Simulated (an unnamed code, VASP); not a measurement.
# Two plane-wave programs on InSe2

Contents of INCAR:

```
PREC = Accurate
ENCUT = 520
EDIFF = 1E-7
ISMEAR = 0
SIGMA = 0.1
LREAL = F
LASPH = T
NELM = 60
ALGO = Normal
ISIF = 2
LWAVE = F
LCHARG = F
GGA = PE
NBANDS = 34
```

The input KPOINTS:

```
Automatic mesh
0
Gamma
  1 1 1
```

POSCAR

```
InSe2
1.0
    3.9270757533     -0.0518420432      0.0414956638
   -0.0518420432      3.8601552368      0.0138576913
    0.1025565645      0.0342492945      9.6935395270
In Se
2 4
Direct
    0.0207369997      0.5039957392      0.7064070105
    0.5041949102      0.0298992359      0.2829245330
   -0.0061395236      0.5209272203      0.3768776956
    0.4822992083      0.0548078754      0.6293459235
   -0.0215138425     -0.0364804405      0.0043115832
    0.4989402611      0.4646776662     -0.0147760375
```

Input for the unnamed code:

```yaml
crystal:
  lattice:
    - [3.9270757533, -0.0518420432, 0.0414956638]
    - [-0.0518420432, 3.8601552368, 0.0138576913]
    - [0.1025565645, 0.0342492945, 9.693539527]
  atoms:
    - { symbol: In, position: [0.0207369997, 0.5039957392, 0.7064070105] }
    - { symbol: In, position: [0.5041949102, 0.0298992359, 0.282924533] }
    - { symbol: Se, position: [-0.0061395236, 0.5209272203, 0.3768776956] }
    - { symbol: Se, position: [0.4822992083, 0.0548078754, 0.6293459235] }
    - { symbol: Se, position: [-0.0215138425, -0.0364804405, 0.0043115832] }
    - { symbol: Se, position: [0.4989402611, 0.4646776662, -0.0147760375] }
basis:
  ecutwfc: 420
kpoints:
  mp_grid: { grid: [1, 1, 1] }
hamiltonian:
  xc: pbe
scf:
  occupations: { method: gaussian, width: 0.1 }
output:
  forces: true
  stress: true
  eigenvalues: true
```

Change from the starting cell: kmesh displaced: [1, 1, 1] Gamma-centred.

Alike in both runs: task single point; functional PBE; k mesh 1 × 1 × 1; occupations gaussian, width 0.1 eV; no spin polarisation.

```csv
,VASP,unnamed code
version,VASP 6.6.1,unnamed code
potentials or method,"VASP PAW PBE potentials, release 64 (In_d, Se), cutoff 520 eV","scalar-relativistic, plane waves, PAW"
valence electrons in the cell,50,90
```

```tsv
	VASP	unnamed code	unnamed code less VASP
gap on the k mesh at the Fermi level (eV)	0.32	0.32	-0.002
least direct gap on the mesh (eV)	0.32	0.32	-0.002
pressure (GPa)	16.1	16.0	-0.10
traceless stress, the component that is largest in VASP (GPa)	-14.13	-14.09	+0.039
rms of the force components (eV/Å)	1.134	1.131	-0.0027
```

Atom by atom the forces differ by 0.004 eV/Å (rms over components). With one functional, cell and mesh, what is left measures potentials, basis and numerics. VASP's potentials hold 50 valence electrons a cell and the unnamed code's 90, so a difference there can come from the potentials and not from the codes.

The k mesh is coarse, so the values compare programs but aren't converged.

Run times:

|  | unnamed code | VASP |
| --- | --- | --- |
| wall time | 1.4 s | not given |
| run on | 1 thread | 1 core |
| processor | Arm Neoverse V1 | Intel Xeon 6975P-C (Granite Rapids) |
| launch command | `dft run input.yaml --threads 1 --pin off --max-ram 2560MiB --backend cpu --events-out ev --progress --plain --runs-dir out` | `mpirun -np 1 vasp_gam > vasp.out` |

Each run was timed once on a host shared with other jobs, which can slow it. A time includes anything else that the run computed. The unnamed code was a development build.
